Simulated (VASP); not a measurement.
# InBiO (P4/nmm) in VASP: a series of runs

Runs on InBiO. Level: PBE. Tasks: single point, relaxation of cell and atoms.

All numbers are computed with VASP 6.6.1; they aren't measurements. Logs are shortened: lines on timing, memory, paths and dates and some standing lists are left out, and cuts for length are marked.

## (1) The cell of the first run

It takes space group P4/nmm (No. 129, tetragonal). Conventional cell: a = 3.901 Å, b = 3.901 Å, c = 6.981 Å, α = 90.00°, β = 90.00°, γ = 90.00°. In (site symmetry 4mm) has 4 O at 2.52 Å and 5 Bi at 2.89 to 2.90 Å within 3.3 Å. Bi (site symmetry 4mm) has 6 In at 2.89 to 4.08 Å and 4 O at 3.15 Å and 8 Bi at 3.42 to 3.90 Å within 4.1 Å. Within 3.3 Å of O (site symmetry -4m2) lie 4 In at 2.52 Å and 4 O at 2.76 Å and 4 Bi at 3.15 Å.

The cell was generated, and may not be a known phase.

## (2) Single point, PBE

File INCAR:

```
SYSTEM = InBiO
PREC     = Accurate       ! precision mode
ENCUT    = 520            ! plane-wave cutoff, eV
EDIFF    = 1E-6           ! SCF threshold, eV
ISMEAR   = 0              ! smearing method
SIGMA    = 0.1            ! smearing width, eV
LREAL    = .False.        ! projectors in reciprocal space
LASPH    = .True.         ! aspherical terms in the spheres
NELM     = 100            ! most SCF steps
ALGO     = Normal         ! electronic algorithm
ISIF     = 2              ! what is computed and relaxed
LWAVE    = .False.        ! write WAVECAR
LCHARG   = .False.        ! write CHGCAR
GGA      = PE             ! functional
NBANDS   = 43             ! bands
```

File KPOINTS:

```
regular mesh
0
Gamma
  4 4 4
  0 0 0
```

File POSCAR:

```
InBiO
1.0
    3.9012765700      0.0000000000      0.0000000000
    0.0000000000      3.9012765700      0.0000000000
    0.0000000000      0.0000000000      6.9809798000
In Bi O
2 2 2
Direct
    0.5000000000      0.0000000000      0.2295000000
    0.0000000000      0.5000000000      0.7705000000
    0.5000000000      0.0000000000      0.6449999800
    0.0000000000      0.5000000000      0.3550000200
    0.0000000000      0.0000000000      0.0000000000
    0.5000000000      0.5000000000      0.0000000000
```

Potentials or basis: VASP PAW PBE potentials, release 64 (In_d, Bi_d, O).

Launch:

```
$ cat potpaw_PBE.64/In_d/POTCAR potpaw_PBE.64/Bi_d/POTCAR potpaw_PBE.64/O/POTCAR > POTCAR
$ mpirun -np 1 vasp_std > vasp.out
```

OUTCAR:

```text
SYSTEM = InBiO
   PREC = Accurate
   ENCUT = 520
   EDIFF = 1E-6
   ISMEAR = 0
   LREAL = .False.
   LASPH = .True.
   NELM = 100
   ISIF = 2
   GGA = PE

 ion  position               nearest neighbor table
   1  0.500  0.000  0.230-   5 2.52   6 2.52   6 2.52   5 2.52   4 2.89   4 2.89   4 2.89   4 2.89
                             3 2.90
   2  0.000  0.500  0.770-   5 2.52   6 2.52   5 2.52   6 2.52   3 2.89   3 2.89   3 2.89   3 2.89
                             4 2.90
   3  0.500  0.000  0.645-   2 2.89   2 2.89   2 2.89   2 2.89   1 2.90   4 3.42   4 3.42   4 3.42
                             4 3.42
   4  0.000  0.500  0.355-   1 2.89   1 2.89   1 2.89   1 2.89   2 2.90   3 3.42   3 3.42   3 3.42
                             3 3.42
   5  0.000  0.000  0.000-   1 2.52   2 2.52   2 2.52   1 2.52
   6  0.500  0.500  0.000-   1 2.52   2 2.52   1 2.52   2 2.52

  LATTYP: Found a simple tetragonal cell.
 ALAT       =     3.9012765700
 C/A-ratio  =     1.7894091010

  Lattice vectors:

 A1 = (   3.9012765700,   0.0000000000,   0.0000000000)
 A2 = (   0.0000000000,   3.9012765700,   0.0000000000)
 A3 = (   0.0000000000,   0.0000000000,   6.9809798000)

Analysis of symmetry for initial positions (statically):
=====================================================================
 Subroutine PRICEL returns:
 Original cell was already a primitive cell.

 Routine SETGRP: Setting up the symmetry group for a
 simple tetragonal supercell.

 Subroutine GETGRP returns: Found 16 space group operations
 (whereof  8 operations were pure point group operations)
 out of a pool of 16 trial point group operations.

The static configuration has the point symmetry D_2d.
 The point group associated with its full space group is D_4h.

Analysis of symmetry for dynamics (positions and initial velocities):
=====================================================================
 Subroutine PRICEL returns:
 Original cell was already a primitive cell.

 Routine SETGRP: Setting up the symmetry group for a
 simple tetragonal supercell.

 Subroutine GETGRP returns: Found 16 space group operations
 (whereof  8 operations were pure point group operations)
 out of a pool of 16 trial point group operations.

The dynamic configuration has the point symmetry D_2d.
 The point group associated with its full space group is D_4h.

 Subroutine INISYM returns: Found 16 space group operations
 (whereof  8 operations are pure point group operations),
 and found     1 'primitive' translations

----------------------------------------------------------------------------------------

                                     Primitive cell

  volume of cell :     106.2502

  direct lattice vectors                    reciprocal lattice vectors
     3.901276570  0.000000000  0.000000000     0.256326354  0.000000000  0.000000000
     0.000000000  3.901276570  0.000000000     0.000000000  0.256326354  0.000000000
     0.000000000  0.000000000  6.980979800     0.000000000  0.000000000  0.143246368

  length of vectors
     3.901276570  3.901276570  6.980979800     0.256326354  0.256326354  0.143246368

  position of ions in fractional coordinates (direct lattice)
     0.500000000  0.000000000  0.229500000
     0.000000000  0.500000000  0.770500000
     0.500000000  0.000000000  0.644999980
     0.000000000  0.500000000  0.355000020
     0.000000000  0.000000000  0.000000000
     0.500000000  0.500000000  0.000000000

  ion indices of the primitive-cell ions
   primitive index   ion index
                 1           1
                 2           2
                 3           3
                 4           4
                 5           5
                 6           6

----------------------------------------------------------------------------------------

 KPOINTS: regular mesh

Automatic generation of k-mesh.
 Grid dimensions read from file:
 generate k-points for:    4    4    4

 Generating k-lattice:

  Cartesian coordinates                     Fractional coordinates (reciprocal lattice)
     0.064081589  0.000000000  0.000000000     0.250000000  0.000000000  0.000000000
     0.000000000  0.064081589  0.000000000     0.000000000  0.250000000  0.000000000
     0.000000000  0.000000000  0.035811592     0.000000000  0.000000000  0.250000000

  Length of vectors
     0.064081589  0.064081589  0.035811592

  Shift w.r.t. Gamma in fractional coordinates (k-lattice)
     0.000000000  0.000000000  0.000000000

 Subroutine IBZKPT returns following result:
 ===========================================

 Found     18 irreducible k-points:

 Following reciprocal coordinates:
            Coordinates               Weight
  0.000000  0.000000  0.000000      1.000000
  0.250000  0.000000  0.000000      4.000000
  0.500000  0.000000  0.000000      2.000000
  0.250000  0.250000  0.000000      4.000000
  0.500000  0.250000  0.000000      4.000000
  0.500000  0.500000  0.000000      1.000000
[... 10 lines left out ...]
  0.500000  0.250000  0.500000      4.000000
  0.500000  0.500000  0.500000      1.000000
   k-points           NKPTS =     18   k-points in BZ     NKDIM =     18   number of bands    NBANDS=     43
   number of dos      NEDOS =    301   number of ions     NIONS =      6
   total plane-waves  NPLWV =  48600
   dimension x,y,z NGX =    30 NGY =   30 NGZ =   54
   dimension x,y,z NGXF=    60 NGYF=   60 NGZF=  108
   ions per type =               2   2   2
   NGX,Y,Z   is equivalent  to a cutoff of  12.78, 12.78, 12.86 a.u.
   NGXF,Y,Z  is equivalent  to a cutoff of  25.57, 25.57, 25.72 a.u.
 SYSTEM =  InBiO
   PREC   = accura    normal or accurate (medium, high low for compatibility)
   ISTART =      0    job   : 0-new  1-cont  2-samecut
   ICHARG =      2    charge: 1-file 2-atom 10-const
   ISPIN  =      1    spin polarized calculation?
   LNONCOLLINEAR =      F non collinear calculations
   LSORBIT =      F    spin-orbit coupling
   LASPH  =      T    aspherical Exc in radial PAW
   ENCUT  =  520.0 eV  38.22 Ry    6.18 a.u.   7.25  7.25 12.98*2*pi/ulx,y,z
   NELM   =    100;   NELMIN=  2; NELMDL= -5     # of ELM steps
   EDIFF  = 0.1E-05   stopping-criterion for ELM
   LREAL  =      F    real-space projection
   EDIFFG = 0.1E-04   stopping-criterion for IOM
   NSW    =      0    number of steps for IOM
   IBRION =     -1    ionic relax: 0-MD 1-quasi-New 2-CG
   NFREE  =      0    steps in history (QN), initial steepest desc. (CG)
   ISIF   =      2    stress and relaxation
   ISYM   =      2    0-nonsym 1-usesym 2-fastsym
   POTIM  = 0.5000    time-step for ionic-motion
   TEBEG  =    0.0;   TEEND  =   0.0 temperature during run
   PSTRESS=    0.0 pullay stress
   NELECT =      68.0000    total number of electrons
   NUPDOWN=      -1.0000    fix difference up-down
   EMIN   =  10.00;   EMAX   =-10.00  energy-range for DOS
   EFERMI =   0.00;   METHOD = LEGACY
   ISMEAR =     0;   SIGMA  =   0.10  broadening in eV -4-tet -1-fermi 0-gaus
   EFERMI_NEDOS =   21; number of points for ismear=-14 and -15
   IALGO  =     38    algorithm
   IMIX   =      4    mixing-type and parameters
     AMIX     =   0.40;   BMIX     =  1.00
     AMIX_MAG =   1.60;   BMIX_MAG =  1.00
  volume/ion in A,a.u.               =      17.71       119.50
  Fermi-wavevector in a.u.,A,eV,Ry     =   1.410808  2.666040 27.080745  1.990379
  Thomas-Fermi vector in A             =   2.532724
   LORBIT       =      0    0 simple, 1 ext, 2 COOP (PROOUT), +10 PAW based schemes
   GGA     = PE    functional components
   LHFCALC =     F    Hartree Fock is set to
   AEXX    =    0.0000 exact exchange contribution
   IVDW    =     0    specifies the selected vdW correction
   LEPSILON=     F    determine dielectric tensor
   LRPA    =     F    only Hartree local field effects (RPA)
 non-spin polarized calculation
 Gauss-broadening in eV      SIGMA  =   0.10
  energy-cutoff  :      520.00
  volume of cell :      106.25
 maximum number of plane-waves:      2900
 NGX is ok and might be reduce to    30
   NGX = 15   NGY = 15   NGZ = 25

 number of electron      67.9999991 magnetization

 Free energy of the ion-electron system (eV)
  ---------------------------------------------------
  ext. energy  EPLUGINS =         0.00000000
  ---------------------------------------------------
  free energy    TOTEN  =       -21.66003561 eV

  energy without entropy =      -21.63374418  energy(sigma->0) =      -21.64688989

 E-fermi :   9.4817     XC(G=0): -11.4117

 val. band max:        9.4196161044   @ k =   0.2500   0.0000   0.5000
 cond. band min:       9.5024486741   @ k =   0.2500   0.2500   0.2500
 fundamental gap:      0.0828325697
 Fermi energy:         9.4816565180

 k-point     1 :       0.0000    0.0000    0.0000
  band No.  band energies     occupation
      1     -14.2484      2.00000
      2     -14.2204      2.00000
      3     -14.2030      2.00000
      4     -14.1999      2.00000
      5     -14.1999      2.00000
      6     -14.1506      2.00000
[... 35 lines left out ...]
     42      16.4227      0.00000
     43      17.0571      0.00000

 k-point     2 :       0.2500    0.0000    0.0000
  band No.  band energies     occupation
      1     -14.2324      2.00000
      2     -14.2277      2.00000
      3     -14.2211      2.00000
      4     -14.1979      2.00000
      5     -14.1632      2.00000
      6     -14.1609      2.00000
[... 35 lines left out ...]
     42      15.8712      0.00000
     43      16.7683      0.00000

 k-point     3 :       0.5000    0.0000    0.0000
  band No.  band energies     occupation
      1     -14.2358      2.00000
      2     -14.2358      2.00000
      3     -14.2027      2.00000
      4     -14.2027      2.00000
      5     -14.1655      2.00000
      6     -14.1655      2.00000
[... 643 lines left out ...]
      6     -14.1664      2.00000
[... 35 lines left out ...]
     42      16.4338      0.00000
     43      17.0352      0.00000

 k-point    18 :       0.5000    0.5000    0.5000
  band No.  band energies     occupation
      1     -14.2323      2.00000
      2     -14.2323      2.00000
      3     -14.2276      2.00000
      4     -14.2276      2.00000
      5     -14.1445      2.00000
      6     -14.1445      2.00000
[... 35 lines left out ...]
     42      17.3363      0.00000
     43      18.9324      0.00000

------------------------ aborting loop because EDIFF is reached ----------------------------------------

  FORCE on cell =-STRESS in cart. coord.  units (eV):
  Direction    XX          YY          ZZ          XY          YZ          ZX
  --------------------------------------------------------------------------------------
  -------------------------------------------------------------------------------------
  Total       14.5088436     14.5088436     -1.7215045      0.0000000      0.0000000      0.0000000
  in kB      218.7829739    218.7829739    -25.9590556      0.0000000      0.0000000      0.0000000
  external PRESSURE =     137.2022974 kB  Pullay stress =       0.0000000 kB

 VOLUME and BASIS-vectors are now :
 -----------------------------------------------------------------------------
  energy-cutoff  :      520.00
  volume of cell :      106.25
      direct lattice vectors                 reciprocal lattice vectors
     3.901276570  0.000000000  0.000000000     0.256326354  0.000000000  0.000000000
     0.000000000  3.901276570  0.000000000     0.000000000  0.256326354  0.000000000
     0.000000000  0.000000000  6.980979800     0.000000000  0.000000000  0.143246368

 POSITION                                       TOTAL-FORCE (eV/Angst)
 -----------------------------------------------------------------------------------
      1.95064      0.00000      1.60213         0.000000      0.000000     -5.678902
      0.00000      1.95064      5.37884         0.000000      0.000000      5.678902
      1.95064      0.00000      4.50273         0.000000      0.000000      0.770980
      0.00000      1.95064      2.47825        -0.000000     -0.000000     -0.770980
      0.00000      0.00000      0.00000         0.000000      0.000000      0.000000
      1.95064      1.95064      0.00000         0.000000     -0.000000      0.000000
 -----------------------------------------------------------------------------------
    total drift:                                0.000000      0.000000     -0.000000

  FREE ENERGIE OF THE ION-ELECTRON SYSTEM (eV)
  ---------------------------------------------------
  free  energy   TOTEN  =       -21.6600356084 eV

  energy  without entropy=      -21.6337441803  energy(sigma->0) =      -21.64688989
```

Wall time 54 s (1 thread of AMD EPYC 9R45 (Zen 5), shared host); peak memory 0.21 GiB.

What came out:

| Property | Result |
| --- | --- |
| Free energy | -21.6600 eV |
| Pressure | 13.7 GPa |
| Largest force | 5.679 eV/Å |
| Band gap on the k mesh | zero (bands 34 and 35 overlap by 0.65 eV) |

Forces in eV/Å, atoms in the order of the input:
```
In   0.000  0.000 -5.679
In   0.000  0.000  5.679
Bi   0.000  0.000  0.771
Bi   0.000  0.000 -0.771
O    0.000  0.000  0.000
O    0.000  0.000  0.000
```

Caveat: the k points lie up to 0.40 Å⁻¹ apart, too coarse for converged energies and pressures of a metal; spin-orbit coupling is left out, which moves the levels of the heavy elements; forces of over 1 eV/Å act on the atoms, so gaps and moduli don't describe the material at rest.

(Continued in part 2 of 2.)

The gap in the log of VASP goes by the Fermi energy; the results here count the filled bands.